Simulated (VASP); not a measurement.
A run of VASP 6.6.1:

The input INCAR:

```
SYSTEM = Zr3Nb6Ni11
PREC = Accurate ; ENCUT = 400
EDIFF = 1E-6 ; ISMEAR = -1
SIGMA = 0.1887 ; LREAL = Auto
LASPH = .TRUE. ; NELM = 120
ALGO = Normal ; ISIF = 2
LWAVE = .FALSE. ; LCHARG = .FALSE.
GGA = PE ; NBANDS = 128
ISYM = -1 ; GGA_COMPAT = .FALSE.
```

KPOINTS

```
explicit points
1
Reciprocal
  0.25000000   0.25000000   0.25000000 1
```

File POSCAR:

```
Zr3Nb6Ni11
1.0
    6.8173460000     -0.1384310000     -0.2966090000
   -0.1384310000      6.6843640000     -0.0322140000
   -0.2966090000     -0.0322140000      6.7019700000
Ni Nb Zr
11 6 3
Direct
    0.7431595904      0.9731081436      0.2511243006
    0.4207484430      0.4393653512      0.6531727970
    0.6140070675      0.2050365151      0.8085331729
    0.8195478524      0.2107322377      0.5319474419
    0.5938039291      0.6109013873      0.0647659072
    0.8469356322      0.9877327066      0.8637176162
    0.7592084340      0.5882683930      0.4188578183
    0.6159595426      0.7591585847      0.7693368784
    0.5073384004      0.0139291411      0.5203354908
    0.1029254332      0.4728681654      0.4324166752
    0.4050989254      0.6918236211      0.3474159677
    0.8521388214      0.4489543726      0.7744774536
    0.8670562727      0.2993021781      0.1454099935
    0.4448864672      0.9703997186      0.0216634492
    0.0031920779      0.7097450587      0.1472166432
    0.2644499432      0.4808285245      0.0255730245
    0.4756285513      0.3129290245      0.2999245602
    0.1469438508      0.7544942254      0.6931909790
    0.1069512167      0.0518752999      0.2668101774
    0.1815578938      0.1427476880      0.7303428961
```

Potentials or basis: VASP PAW PBE potentials, release 64 (Ni, Nb_sv, Zr_sv).

The run is started by

```console
$ cat potpaw_PBE.64/Ni/POTCAR potpaw_PBE.64/Nb_sv/POTCAR potpaw_PBE.64/Zr_sv/POTCAR > POTCAR
$ mpirun -np 1 vasp_std > vasp.out
```

Hardware: 1 thread of Intel Xeon 8259CL (shared host).

Task: Estimate the wall time of this run.

Result: It took 6.3 min on 1 thread of Intel Xeon 8259CL (shared host), peak memory 0.34 GiB. Counts: scf iterations 30, k points 1.
